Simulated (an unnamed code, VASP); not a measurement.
Two plane-wave programs on SiC

```xyz
4
Lattice="2.9756 0.0000 0.0000 -1.4878 2.5770 0.0000 0.0000 0.0000 5.2915" Properties=species:S:1:pos:R:3 pbc="T T T"
Si    0.0000    1.7180    0.0419
Si    1.4878    0.8590    2.6877
C     0.0000    1.7180    1.9953
C     1.4878    0.8590    4.6411
```

Alike in both runs: functional LDA; k mesh 12 × 12 × 6; occupations gaussian, width 0.05 eV; no spin polarisation.

The unnamed code relaxed the structure, and its values are those at the end. VASP's run is a single point on that final structure, the one shown.

|  | VASP | unnamed code |
| --- | --- | --- |
| version | VASP 6.6.1 | unnamed code |
| potentials or method | VASP PAW LDA potentials, release 64 (Si, C), cutoff 520 eV | scalar-relativistic, plane waves, PAW |
| valence electrons in the cell | 16 | 16 |

VASP gave:

```
gap on the k mesh at the Fermi level (eV) : 1.51
least direct gap on the mesh (eV)         : 4.18
pressure (GPa)                            : 1.4
```

Problem. Which values does the unnamed code return?

Solution. gap on the k mesh at the Fermi level (eV): 1.54; least direct gap on the mesh (eV): 4.20; pressure (GPa): 1.0.

LDA's correlation is that of Perdew and Zunger in VASP and of Perdew and Wang (1992) in the unnamed code. The unnamed code's warnings: stress scf threshold loose.

Time and hardware:

|  | unnamed code | VASP |
| --- | --- | --- |
| wall time | 34 s | not given |
| run on | 1 thread | 1 core |
| processor | Arm Neoverse N1 | AMD EPYC 7R13 |
| launch command | `dft run input.yaml --threads 1 --pin off --max-ram 2048MiB --backend cpu --events-out ev --progress --plain --runs-dir out` | `mpirun -np 1 vasp_std > vasp.out` |

Each run was timed once on a host shared with other jobs, which can slow it. The unnamed code's time covers its whole relaxation, of 4 steps. The unnamed code was a development build.
